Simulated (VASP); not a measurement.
# HgTe (Cmcm) in VASP: further runs

The runs below take HgTe through single point, with LDA, BLYP.

All numbers are computed with VASP 6.6.1; they aren't measurements. Logs are shortened: lines on timing, memory, paths and dates and some standing lists are left out, and cuts for length are marked.

## (1) The cell of the first run

It takes space group Cmcm (No. 63, orthorhombic). Conventional cell: a = 5.985 Å, b = 6.934 Å, c = 5.798 Å, α = 90.00°, β = 90.00°, γ = 90.00°. Within 4.0 Å of Hg (site symmetry m2m) lie 6 Te at 3.02 to 3.87 Å and 2 Hg at 3.63 Å. Te (site symmetry m2m) has 6 Hg at 3.02 to 3.87 Å within 4.0 Å.

## (2) Single point, LDA

INCAR reads:

```
SYSTEM = HgTe
PREC     = Accurate       ! precision mode
ENCUT    = 500            ! plane-wave cutoff, eV
EDIFF    = 1E-6           ! SCF threshold, eV
ISMEAR   = -1             ! smearing method
SIGMA    = 0.05           ! smearing width, eV
LREAL    = .False.        ! projectors in reciprocal space
LASPH    = .True.         ! aspherical terms in the spheres
NELM     = 120            ! most SCF steps
ALGO     = Normal         ! electronic algorithm
ISIF     = 2              ! what is computed and relaxed
LWAVE    = .False.        ! write WAVECAR
LCHARG   = .True.         ! write CHGCAR
GGA      = CA             ! functional
LELF     = .True.         ! ELF
LVHAR    = .True.       
NBANDS   = 26             ! bands
GGA_COMPAT= .False.
```

KPOINTS reads:

```
regular mesh
0
Gamma
  4 4 4
  0 0 0
```

POSCAR reads:

```
HgTe
1.0
    2.9925180000     -3.4669290000      0.0000000000
    2.9925180000      3.4669290000      0.0000000000
    0.0000000000      0.0000000000      5.7981570000
Hg Te
2 2
Direct
    0.3430500004      0.6569499996      0.7500000000
    0.6569499996      0.3430500004      0.2500000000
    0.7848089995      0.2151910005      0.7500000000
    0.2151910005      0.7848089995      0.2500000000
```

Potentials or basis: VASP PAW LDA potentials, release 64 (Hg, Te).

Started as:

```
cat potpaw_LDA.64/Hg/POTCAR potpaw_LDA.64/Te/POTCAR > POTCAR
mpirun -np 1 vasp_std > vasp.out
```

OUTCAR:

```text
SYSTEM = HgTe
   PREC = Accurate
   ENCUT = 500
   EDIFF = 1E-6
   ISMEAR = -1
   LREAL = .False.
   LASPH = .True.
   NELM = 120
   ISIF = 2
   GGA = CA

 ion  position               nearest neighbor table
   1  0.343  0.657  0.750-   3 3.02   3 3.02   4 3.03   4 3.03   3 3.06   2 3.63   2 3.63
   2  0.657  0.343  0.250-   4 3.02   4 3.02   3 3.03   3 3.03   4 3.06   1 3.63   1 3.63
   3  0.785  0.215  0.750-   1 3.02   1 3.02   2 3.03   2 3.03   1 3.06
   4  0.215  0.785  0.250-   2 3.02   2 3.02   1 3.03   1 3.03   2 3.06

  LATTYP: Found a base centered orthorhombic cell.
 ALAT       =     5.9850360000
 B/A-ratio  =     1.1585323798
 C/A-ratio  =     0.9687756264

  Lattice vectors:

 A1 = (   2.9925180000,  -3.4669290000,   0.0000000000)
 A2 = (   2.9925180000,   3.4669290000,   0.0000000000)
 A3 = (   0.0000000000,   0.0000000000,   5.7981570000)

Analysis of symmetry for initial positions (statically):
=====================================================================
 Subroutine PRICEL returns:
 Original cell was already a primitive cell.

 Routine SETGRP: Setting up the symmetry group for a
 base centered orthorhombic supercell.

 Subroutine GETGRP returns: Found  8 space group operations
 (whereof  4 operations were pure point group operations)
 out of a pool of  8 trial point group operations.

The static configuration has the point symmetry C_2h.
 The point group associated with its full space group is D_2h.

Analysis of symmetry for dynamics (positions and initial velocities):
=====================================================================
 Subroutine PRICEL returns:
 Original cell was already a primitive cell.

 Routine SETGRP: Setting up the symmetry group for a
 base centered orthorhombic supercell.

 Subroutine GETGRP returns: Found  8 space group operations
 (whereof  4 operations were pure point group operations)
 out of a pool of  8 trial point group operations.

The dynamic configuration has the point symmetry C_2h.
 The point group associated with its full space group is D_2h.

 Subroutine INISYM returns: Found  8 space group operations
 (whereof  4 operations are pure point group operations),
 and found     1 'primitive' translations

----------------------------------------------------------------------------------------

                                     Primitive cell

  volume of cell :     120.3100

  direct lattice vectors                    reciprocal lattice vectors
     2.992518000 -3.466929000  0.000000000     0.167083373 -0.144219856  0.000000000
[... 87 lines left out ...]
   LREAL  =      F    real-space projection
   EDIFFG = 0.1E-04   stopping-criterion for IOM
   NSW    =      0    number of steps for IOM
   IBRION =     -1    ionic relax: 0-MD 1-quasi-New 2-CG
   NFREE  =      0    steps in history (QN), initial steepest desc. (CG)
   ISIF   =      2    stress and relaxation
   ISYM   =      2    0-nonsym 1-usesym 2-fastsym
   POTIM  = 0.5000    time-step for ionic-motion
   TEBEG  =    0.0;   TEEND  =   0.0 temperature during run
   PSTRESS=    0.0 pullay stress
   NELECT =      36.0000    total number of electrons
   NUPDOWN=      -1.0000    fix difference up-down
   EMIN   =  10.00;   EMAX   =-10.00  energy-range for DOS
   EFERMI =   0.00;   METHOD = LEGACY
   ISMEAR =    -1;   SIGMA  =   0.05  broadening in eV -4-tet -1-fermi 0-gaus
   EFERMI_NEDOS =   21; number of points for ismear=-14 and -15
   IALGO  =     38    algorithm
   IMIX   =      4    mixing-type and parameters
     AMIX     =   0.40;   BMIX     =  1.00
     AMIX_MAG =   1.60;   BMIX_MAG =  1.00
  volume/ion in A,a.u.               =      30.08       202.97
  Fermi-wavevector in a.u.,A,eV,Ry     =   1.094986  2.069223 16.313299  1.198994
  Thomas-Fermi vector in A             =   2.231301
   LORBIT       =      0    0 simple, 1 ext, 2 COOP (PROOUT), +10 PAW based schemes
   GGA     = CA    functional components
   LHFCALC =     F    Hartree Fock is set to
   AEXX    =    0.0000 exact exchange contribution
   IVDW    =     0    specifies the selected vdW correction
   LEPSILON=     F    determine dielectric tensor
   LRPA    =     F    only Hartree local field effects (RPA)
 non-spin polarized calculation
  energy-cutoff  :      500.00
  volume of cell :      120.31
 maximum number of plane-waves:      3079
 NGX is ok and might be reduce to    36

 number of electron      35.9999993 magnetization

 Free energy of the ion-electron system (eV)
  ---------------------------------------------------
  ext. energy  EPLUGINS =         0.00000000
  ---------------------------------------------------
  free energy    TOTEN  =        -9.47751193 eV

  energy without entropy =       -9.46194857  energy(sigma->0) =       -9.46973025

 E-fermi :   3.6828     XC(G=0):  -9.8581

 val. band max:        3.6144665831   @ k =   0.2500   0.0000   0.2500
 cond. band min:       3.7172575879   @ k =   0.5000   0.2500   0.0000
 fundamental gap:      0.1027910047
 Fermi energy:         3.6827664903

 k-point     1 :       0.0000    0.0000    0.0000
  band No.  band energies     occupation
      1      -8.1641      2.00000
      2      -7.0654      2.00000
      3      -3.1431      2.00000
      4      -3.0491      2.00000
      5      -3.0189      2.00000
      6      -2.9667      2.00000
[... 598 lines left out ...]
     25      10.8367      0.00000
     26      10.8367      0.00000

------------------------ aborting loop because EDIFF is reached ----------------------------------------

  FORCE on cell =-STRESS in cart. coord.  units (eV):
  Direction    XX          YY          ZZ          XY          YZ          ZX
  --------------------------------------------------------------------------------------
  -------------------------------------------------------------------------------------
  Total       -3.6241114     -2.6621167     -3.9940373      0.0000000     -0.0000000      0.0000000
  in kB      -48.2625696    -35.4516122    -53.1889008      0.0000000     -0.0000000      0.0000000
  external PRESSURE =     -45.6343609 kB  Pullay stress =       0.0000000 kB

 VOLUME and BASIS-vectors are now :
 -----------------------------------------------------------------------------
  energy-cutoff  :      500.00
  volume of cell :      120.31
      direct lattice vectors                 reciprocal lattice vectors
     2.992518000 -3.466929000  0.000000000     0.167083373 -0.144219856  0.000000000
     2.992518000  3.466929000  0.000000000     0.167083373  0.144219856  0.000000000
     0.000000000  0.000000000  5.798157000     0.000000000  0.000000000  0.172468596

 POSITION                                       TOTAL-FORCE (eV/Angst)
 -----------------------------------------------------------------------------------
      2.99252      1.08827      4.34862         0.000000     -0.024775     -0.000000
      2.99252     -1.08827      1.44954         0.000000      0.024775     -0.000000
      2.99252     -1.97483      4.34862         0.000000      0.212017     -0.000000
      2.99252      1.97483      1.44954         0.000000     -0.212017      0.000000
 -----------------------------------------------------------------------------------
    total drift:                                0.000000      0.000000     -0.000000

  FREE ENERGIE OF THE ION-ELECTRON SYSTEM (eV)
  ---------------------------------------------------
  free  energy   TOTEN  =        -9.4775119288 eV

  energy  without entropy=       -9.4619485700  energy(sigma->0) =       -9.46973025
```

stdout:

```text
POSCAR found type information on POSCAR HgTe
 POSCAR found :  2 types and       4 ions
 scaLAPACK will be used
 LDA part: xc-table for (Slater(with rela. corr.)+CA(PZ))
 , standard interpolation
 POSCAR, INCAR and KPOINTS ok, starting setup
 FFT: planning ... GRIDC
 FFT: planning ... GRID_SOFT
 FFT: planning ... GRID
 WAVECAR not read
 entering main loop
```

It took 62 s on 1 thread of Intel Xeon (Emerald Rapids), shared host; peak memory 0.21 GiB.

What came out:

| Quantity | Value |
| --- | --- |
| Free energy | -9.4775 eV |
| Pressure | -4.6 GPa |
| Largest force | 0.212 eV/Å |
| Band gap on the k mesh | zero (bands 18 and 19 overlap by 2.06 eV) |

Forces in eV/Å, atoms in the order of the input:
```
Hg   0.000 -0.025  0.000
Hg   0.000  0.025  0.000
Te   0.000  0.212  0.000
Te   0.000 -0.212  0.000
```

Caveat: the cell stands under tension; spin-orbit coupling is left out, which moves the levels of the heavy elements.

## (3) Single point, BLYP

INCAR reads:

```
PREC = Accurate ; ENCUT = 500
EDIFF = 1E-6 ; ISMEAR = -1
SIGMA = 0.05 ; LREAL = F
LASPH = T ; NELM = 120
ALGO = Normal ; ISIF = 2
LWAVE = F ; LCHARG = F
GGA = B5 ; ALDAX = 1.0
AGGAX = 1.0 ; AGGAC = 1.0
ALDAC = 0.0 ; NBANDS = 26
GGA_COMPAT = F
```

KPOINTS reads:

```
regular mesh
0
Gamma
  4 4 4
```

POSCAR is that of step 2.

Potentials or basis: VASP PAW PBE potentials, release 64 (Hg, Te).

Started as:

```
cat potpaw_PBE.64/Hg/POTCAR potpaw_PBE.64/Te/POTCAR > POTCAR
mpirun -np 1 vasp_std > vasp.out
```

It took 75 s on 1 thread of Intel Xeon 8481C, shared host; peak memory 0.25 GiB.

The run converged. Its results:

- Free energy: -4.3242 eV
- Pressure: 4.3 GPa
- Largest force: 0.086 eV/Å
- Band gap on the k mesh: zero (bands 18 and 19 overlap by 2.02 eV)

Forces on the atoms (eV/Å):
```
Hg   0.000  0.071  0.000
Hg   0.000 -0.071  0.000
Te   0.000 -0.086  0.000
Te   0.000  0.086  0.000
```

Stress tensor (GPa, compression positive):
```
4.42 0.00 0.00
0.00 4.28 0.00
0.00 0.00 4.16
```

Levels at points of the mesh, in eV from the Fermi level:
| k point | band 14 | band 15 | band 16 | band 17 | band 18 | band 19 | band 20 | band 21 | band 22 | band 23 |
| --- | --- | --- | --- | --- | --- | --- | --- | --- | --- | --- |
| (0.00, 0.00, 0.00) | -2.67 | -2.61 | -2.45 | -0.99 | -0.44 | -0.38 | -0.13 | 4.36 | 5.18 | 6.28 |
| (0.50, 0.00, 0.00) | -3.80 | -2.31 | -1.85 | -0.82 | -0.50 | 1.44 | 2.46 | 3.01 | 4.60 | 5.08 |
| (0.50, 0.50, 0.00) | -3.90 | -2.00 | -1.99 | -1.74 | -1.72 | -1.69 | -1.37 | 3.48 | 5.62 | 6.96 |
| (0.00, 0.00, 0.50) | -3.60 | -1.76 | -1.76 | -1.22 | -1.22 | 1.40 | 1.40 | 4.90 | 4.90 | 5.34 |
| (0.50, 0.00, 0.50) | -5.35 | -0.87 | -0.87 | 0.23 | 0.23 | 2.00 | 2.00 | 3.90 | 3.90 | 4.65 |
| (0.50, 0.50, 0.50) | -4.41 | -3.01 | -3.01 | -2.84 | -2.84 | 2.02 | 2.02 | 5.63 | 5.63 | 7.01 |

Caveat: the cell stands under pressure; the PAW data sets were made with another functional, which shifts forces and pressure a little; spin-orbit coupling is left out, which moves the levels of the heavy elements.

The gap in the log of VASP goes by the Fermi energy; the results here count the filled bands.